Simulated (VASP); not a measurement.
# MoS2 (C2/m) in VASP: single point with PBE+D3(BJ)

Aim: the single point of MoS2 with PBE+D3(BJ).

All numbers are computed with VASP 6.6.1; they aren't measurements. Logs are shortened: lines on timing, memory, paths and dates and some standing lists are left out, and cuts for length are marked.

## (1) The cell of the first run

The structure is monoclinic, space group C2/m (No. 12). The conventional cell has a = 5.631 Å, b = 3.016 Å, c = 6.248 Å, α = 90.00°, β = 107.48°, γ = 90.00°. Within 3.2 Å of Mo (site symmetry 2/m) lie 6 S at 2.39 to 2.47 Å and 6 Mo at 3.02 to 3.19 Å. S (site symmetry m) has 3 Mo at 2.39 to 2.47 Å and 9 S at 3.02 to 3.33 Å within 3.4 Å.

## (2) Single point, PBE+D3(BJ) (strain -0.0375 x Voigt [1, -1, 0, 0, 0, 0])

Contents of INCAR:

```
SYSTEM = MoS2
ALGO = Fast
EDIFF = 1E-7
ENCUT = 520
GGA = PE
ISIF = 2
ISMEAR = 0
IVDW = 12
LASPH = .True.
LCHARG = .False.
LREAL = .False.
LWAVE = .False.
NBANDS = 20
NELM = 60
PREC = Accurate
SIGMA = 0.15
```

Contents of KPOINTS:

```
k-points
0
Gamma
  18 18 18
  0 0 0
```

Contents of POSCAR:

```
MoS2
1.0
    1.5079765253      0.9384720024      5.9589013495
   -1.5079765253      0.9384720024      5.9589013495
    0.0000000000     -1.8769440048      5.9589013495
Mo S
1 2
Direct
    0.0000000000      0.0000000000      0.0000000000
    0.7563304588      0.7563304588      0.7563304588
    0.2436695412      0.2436695412      0.2436695412
```

Potentials or basis: VASP PAW PBE potentials, release 64 (Mo_sv, S).

Run with:

```console
> cat potpaw_PBE.64/Mo_sv/POTCAR potpaw_PBE.64/S/POTCAR > POTCAR
> mpirun -np 1 vasp_std > vasp.out
```

OUTCAR:

```text
SYSTEM = MoS2
   EDIFF = 1E-7
   ENCUT = 520
   GGA = PE
   ISIF = 2
   ISMEAR = 0
   IVDW = 12
   LASPH = .True.
   LREAL = .False.
   NELM = 60
   PREC = Accurate
 IVDW          = 12

 ion  position               nearest neighbor table
   1  0.000  0.000  0.000-   2 2.39   2 2.39   3 2.39   3 2.39   2 2.47   3 2.47
   2  0.756  0.756  0.756-   1 2.39   1 2.39   1 2.47
   3  0.244  0.244  0.244-   1 2.39   1 2.39   1 2.47

  LATTYP: Found a base centered monoclinic cell.
 ALAT       =     5.6308320144
 B/A-ratio  =     0.5356141051
 C/A-ratio  =     1.1095187028
 COS(beta)  =    -0.3004305673

  Lattice vectors:

 A1 = (   1.5079765253,   2.8154160072,   0.0000000000)
 A2 = (  -1.5079765253,   2.8154160072,   0.0000000000)
 A3 = (   0.0000000000,  -1.8769440048,   5.9589013495)

Analysis of symmetry for initial positions (statically):
=====================================================================
 Subroutine PRICEL returns:
 Original cell was already a primitive cell.

 Routine SETGRP: Setting up the symmetry group for a
 base centered monoclinic supercell.

 Subroutine GETGRP returns: Found  4 space group operations
 (whereof  4 operations were pure point group operations)
 out of a pool of  4 trial point group operations.

The static configuration has the point symmetry C_2h.

Analysis of symmetry for dynamics (positions and initial velocities):
=====================================================================
 Subroutine PRICEL returns:
 Original cell was already a primitive cell.

 Routine SETGRP: Setting up the symmetry group for a
 base centered monoclinic supercell.

 Subroutine GETGRP returns: Found  4 space group operations
 (whereof  4 operations were pure point group operations)
 out of a pool of  4 trial point group operations.

The dynamic configuration has the point symmetry C_2h.

 Subroutine INISYM returns: Found  4 space group operations
 (whereof  4 operations are pure point group operations),
 and found     1 'primitive' translations

----------------------------------------------------------------------------------------

                                     Primitive cell

  volume of cell :      50.5980

  direct lattice vectors                    reciprocal lattice vectors
     1.507976525  0.938472002  5.958901349     0.331570148  0.177593648  0.055938723
    -1.507976525  0.938472002  5.958901349    -0.331570148  0.177593648  0.055938723
     0.000000000 -1.876944005  5.958901349     0.000000000 -0.355187296  0.055938723

  length of vectors
     6.217976214  6.217976214  6.247513433     0.380272807  0.380272807  0.359565232

  position of ions in fractional coordinates (direct lattice)
     0.000000000  0.000000000  0.000000000
     0.756330459  0.756330459  0.756330459
     0.243669541  0.243669541  0.243669541

  ion indices of the primitive-cell ions
   primitive index   ion index
                 1           1
                 2           2
                 3           3

----------------------------------------------------------------------------------------

 KPOINTS: k-points

Automatic generation of k-mesh.
 Grid dimensions read from file:
 generate k-points for:   18   18   18

 Generating k-lattice:

  Cartesian coordinates                     Fractional coordinates (reciprocal lattice)
     0.018420564  0.009866314  0.003107707     0.055555556  0.000000000 -0.000000000
    -0.018420564  0.009866314  0.003107707     0.000000000  0.055555556 -0.000000000
     0.000000000 -0.019732628  0.003107707    -0.000000000 -0.000000000  0.055555556

  Length of vectors
     0.021126267  0.021126267  0.019975846

  Shift w.r.t. Gamma in fractional coordinates (k-lattice)
     0.000000000  0.000000000  0.000000000

 Subroutine IBZKPT returns following result:
 ===========================================

 Found   1550 irreducible k-points:

 Following reciprocal coordinates:
            Coordinates               Weight
  0.000000  0.000000  0.000000      1.000000
  0.055556  0.000000  0.000000      4.000000
  0.111111  0.000000  0.000000      4.000000
  0.166667  0.000000 -0.000000      4.000000
  0.222222  0.000000  0.000000      4.000000
  0.277778  0.000000  0.000000      4.000000
[... 16 lines left out ...]
 -0.277778  0.055556 -0.000000      4.000000
 -0.222222  0.055556 -0.000000      4.000000
 [... further k-points ...]
   k-points           NKPTS =   1550   k-points in BZ     NKDIM =   1550   number of bands    NBANDS=     20
   number of dos      NEDOS =    301   number of ions     NIONS =      3
   total plane-waves  NPLWV = 110592
   dimension x,y,z NGX =    48 NGY =   48 NGZ =   48
   dimension x,y,z NGXF=    96 NGYF=   96 NGZF=   96
   ions per type =               1   2
   NGX,Y,Z   is equivalent  to a cutoff of  12.83, 12.83, 12.77 a.u.
   NGXF,Y,Z  is equivalent  to a cutoff of  25.67, 25.67, 25.55 a.u.
 SYSTEM =  MoS2
   PREC   = accura    normal or accurate (medium, high low for compatibility)
   ISTART =      0    job   : 0-new  1-cont  2-samecut
   ICHARG =      2    charge: 1-file 2-atom 10-const
   ISPIN  =      1    spin polarized calculation?
   LNONCOLLINEAR =      F non collinear calculations
   LSORBIT =      F    spin-orbit coupling
   LASPH  =      T    aspherical Exc in radial PAW
   ENCUT  =  520.0 eV  38.22 Ry    6.18 a.u.  11.56 11.56 11.62*2*pi/ulx,y,z
   NELM   =     60;   NELMIN=  2; NELMDL= -5     # of ELM steps
   EDIFF  = 0.1E-06   stopping-criterion for ELM
   LREAL  =      F    real-space projection
   EDIFFG = 0.1E-05   stopping-criterion for IOM
   NSW    =      0    number of steps for IOM
   IBRION =     -1    ionic relax: 0-MD 1-quasi-New 2-CG
   NFREE  =      0    steps in history (QN), initial steepest desc. (CG)
   ISIF   =      2    stress and relaxation
   ISYM   =      2    0-nonsym 1-usesym 2-fastsym
   POTIM  = 0.5000    time-step for ionic-motion
   TEBEG  =    0.0;   TEEND  =   0.0 temperature during run
   PSTRESS=    0.0 pullay stress
   NELECT =      26.0000    total number of electrons
   NUPDOWN=      -1.0000    fix difference up-down
   EMIN   =  10.00;   EMAX   =-10.00  energy-range for DOS
   EFERMI =   0.00;   METHOD = LEGACY
   ISMEAR =     0;   SIGMA  =   0.15  broadening in eV -4-tet -1-fermi 0-gaus
   EFERMI_NEDOS =   21; number of points for ismear=-14 and -15
   IALGO  =     68    algorithm
   IMIX   =      4    mixing-type and parameters
     AMIX     =   0.40;   BMIX     =  1.00
     AMIX_MAG =   1.60;   BMIX_MAG =  1.00
  volume/ion in A,a.u.               =      16.87       113.82
  Fermi-wavevector in a.u.,A,eV,Ry     =   1.311258  2.477918 23.393825  1.719398
  Thomas-Fermi vector in A             =   2.441732
   LORBIT       =      0    0 simple, 1 ext, 2 COOP (PROOUT), +10 PAW based schemes
   GGA     = PE    functional components
   LHFCALC =     F    Hartree Fock is set to
   AEXX    =    0.0000 exact exchange contribution
   IVDW    =    12    specifies the selected vdW correction
   LEPSILON=     F    determine dielectric tensor
   LRPA    =     F    only Hartree local field effects (RPA)
 non-spin polarized calculation
 RMM-DIIS sequential band-by-band and
 Gauss-broadening in eV      SIGMA  =   0.15
  energy-cutoff  :      520.00
  volume of cell :       50.60
 maximum number of plane-waves:      1395
   NGX = 23   NGY = 23   NGZ = 23

 number of electron      26.0000001 magnetization

 Free energy of the ion-electron system (eV)
  ---------------------------------------------------
  ext. energy  EPLUGINS =         0.00000000
  ---------------------------------------------------
  free energy    TOTEN  =       -20.84842106 eV

  energy without entropy =      -20.83812344  energy(sigma->0) =      -20.84327225

 E-fermi :   8.3934     XC(G=0): -11.2224

 val. band max:        8.3923958746   @ k =   0.3889   0.0000   0.2222
 cond. band min:       8.3934599483   @ k =  -0.3889   0.2778   0.5000
 fundamental gap:      0.0010640738
 Fermi energy:         8.3933994220

 k-point     1 :       0.0000    0.0000    0.0000
  band No.  band energies     occupation
      1     -53.2730      2.00000
      2     -27.3809      2.00000
      3     -27.2641      2.00000
      4     -27.1437      2.00000
      5      -6.8443      2.00000
      6      -5.1096      2.00000
[... 12 lines left out ...]
     19      15.4509      0.00000
     20      17.4408      0.00000

 k-point     2 :       0.0556    0.0000    0.0000
  band No.  band energies     occupation
      1     -53.2714      2.00000
      2     -27.3783      2.00000
      3     -27.2682      2.00000
      4     -27.1578      2.00000
      5      -6.7888      2.00000
      6      -5.0960      2.00000
[... 12 lines left out ...]
     19      15.6457      0.00000
     20      17.5829      0.00000

 k-point     3 :       0.1111    0.0000    0.0000
  band No.  band energies     occupation
      1     -53.2667      2.00000
      2     -27.3710      2.00000
      3     -27.2813      2.00000
      4     -27.1963      2.00000
      5      -6.6257      2.00000
      6      -5.0550      2.00000
[... 12 lines left out ...]
     19      16.0541      0.00000
     20      17.7376      0.00000

 k-point     4 :       0.1667    0.0000   -0.0000
  band No.  band energies     occupation
      1     -53.2594      2.00000
      2     -27.3620      2.00000
      3     -27.3096      2.00000
      4     -27.2444      2.00000
      5      -6.3653      2.00000
      6      -4.9867      2.00000
[... 12 lines left out ...]
     19      16.3716      0.00000
     20      17.8833      0.00000

 k-point     5 :       0.2222    0.0000    0.0000
  band No.  band energies     occupation
      1     -53.2506      2.00000
      2     -27.3837      2.00000
      3     -27.3367      2.00000
      4     -27.2771      2.00000
      5      -6.0275      2.00000
      6      -4.8896      2.00000
[... 12 lines left out ...]
     19      16.4198      0.00000
     20      18.2584      0.00000

 k-point     6 :       0.2778    0.0000    0.0000
  band No.  band energies     occupation
      1     -53.2411      2.00000
      2     -27.4580      2.00000
      3     -27.3330      2.00000
      4     -27.2922      2.00000
      5      -5.6490      2.00000
      6      -4.7557      2.00000
[... 12 lines left out ...]
     19      15.9980      0.00000
     20      18.5809      0.00000

 k-point     7 :       0.3333    0.0000   -0.0000
  band No.  band energies     occupation
      1     -53.2321      2.00000
      2     -27.5338      2.00000
      3     -27.3381      2.00000
      4     -27.2907      2.00000
      5      -5.2983      2.00000
      6      -4.5599      2.00000
[... 12 lines left out ...]
     19      15.5935      0.00000
     20      17.4172      0.00000
[... 277 lines left out ...]
 k-point    20 :      -0.4444    0.0556   -0.0000
  band No.  band energies     occupation
      1     -53.2184      2.00000
      2     -27.6460      2.00000
      3     -27.3638      2.00000
      4     -27.2729      2.00000
      5      -4.8758      2.00000
      6      -3.9447      2.00000
[... 12 lines left out ...]
     19      15.3340      0.00000
     20      16.1554      0.00000

 k-point    21 :      -0.3889    0.0556   -0.0000
  band No.  band energies     occupation
      1     -53.2211      2.00000
      2     -27.6240      2.00000
      3     -27.3569      2.00000
      4     -27.2774      2.00000
      5      -4.9326      2.00000
      6      -4.1481      2.00000
[... 12 lines left out ...]
     19      15.4258      0.00000
     20      16.3322      0.00000

 k-point    22 :      -0.3333    0.0556   -0.0000
  band No.  band energies     occupation
      1     -53.2267      2.00000
      2     -27.5766      2.00000
      3     -27.3461      2.00000
      4     -27.2856      2.00000
      5      -5.0956      2.00000
      6      -4.4331      2.00000
[... 12 lines left out ...]
     19      15.4742      0.00000
     20      17.0654      0.00000

 k-point    23 :      -0.2778    0.0556   -0.0000
  band No.  band energies     occupation
      1     -53.2345      2.00000
      2     -27.5090      2.00000
      3     -27.3360      2.00000
      4     -27.2937      2.00000
      5      -5.3992      2.00000
      6      -4.6583      2.00000
[... 12 lines left out ...]
     19      15.6761      0.00000
     20      18.2098      0.00000

 k-point    24 :      -0.2222    0.0556   -0.0000
  band No.  band energies     occupation
      1     -53.2437      2.00000
      2     -27.4288      2.00000
      3     -27.3358      2.00000
      4     -27.2924      2.00000
      5      -5.7813      2.00000
      6      -4.8059      2.00000
[... 12 lines left out ...]
     19      16.1293      0.00000
     20      18.3593      0.00000

 [... further k-points ...]

------------------------ aborting loop because EDIFF is reached ----------------------------------------

 Edisp (eV)   -1.35107

 E8    (eV) :    -0.5454

  FORCE on cell =-STRESS in cart. coord.  units (eV):
  Direction    XX          YY          ZZ          XY          YZ          ZX
  --------------------------------------------------------------------------------------
  -------------------------------------------------------------------------------------
  Total       3.05657    -2.38781     0.05328     0.00000     1.12663     0.00000
  in kB      96.78590   -75.60946     1.68696     0.00000    35.67468     0.00000
  external pressure =        7.62 kB  Pullay stress =        0.00 kB

 VOLUME and BASIS-vectors are now :
 -----------------------------------------------------------------------------
  energy-cutoff  :      520.00
  volume of cell :       50.60
      direct lattice vectors                 reciprocal lattice vectors
     1.507976525  0.938472002  5.958901349     0.331570148  0.177593648  0.055938723
    -1.507976525  0.938472002  5.958901349    -0.331570148  0.177593648  0.055938723
     0.000000000 -1.876944005  5.958901349     0.000000000 -0.355187296  0.055938723

 POSITION                                       TOTAL-FORCE (eV/Angst)
 -----------------------------------------------------------------------------------
      0.00000      0.00000      0.00000         0.000000      0.000000      0.000000
      0.00000      0.00000     13.52070         0.000000      0.354311      0.016674
      0.00000      0.00000      4.35601         0.000000     -0.354311     -0.016674
 -----------------------------------------------------------------------------------
    total drift:                                0.000000      0.000000     -0.000000

  FREE ENERGIE OF THE ION-ELECTRON SYSTEM (eV)
  ---------------------------------------------------
  free  energy   TOTEN  =       -22.1994869696 eV

  energy  without entropy=      -22.1891893488  energy(sigma->0) =      -22.19433816
```

Run time: 2.1 h. Hardware: 1 thread of Oxide Virtual Turin-like, shared host; peak memory 1.4 GiB.

What came out:

```yaml
Free_energy: -22.1995 eV
Pressure: 0.8 GPa
Largest_force: 0.355 eV/Å
Band_gap_on_the_k_mesh: zero (bands 13 and 14 overlap by 0.75 eV)
Dispersion_energy_per_atom: -0.450 eV
```

Forces on the atoms (eV/Å):
```
Mo   0.000  0.000  0.000
S    0.000  0.354  0.017
S    0.000 -0.354 -0.017
```

Stress tensor (GPa, compression positive):
```
 9.68  0.00  0.00
 0.00 -7.56  3.57
 0.00  3.57  0.17
```

Caveat: the cell differs from its parent crystal (strain -0.0375 x Voigt [1, -1, 0, 0, 0, 0]); the stress differs along the axes, from -8 to 10 GPa.
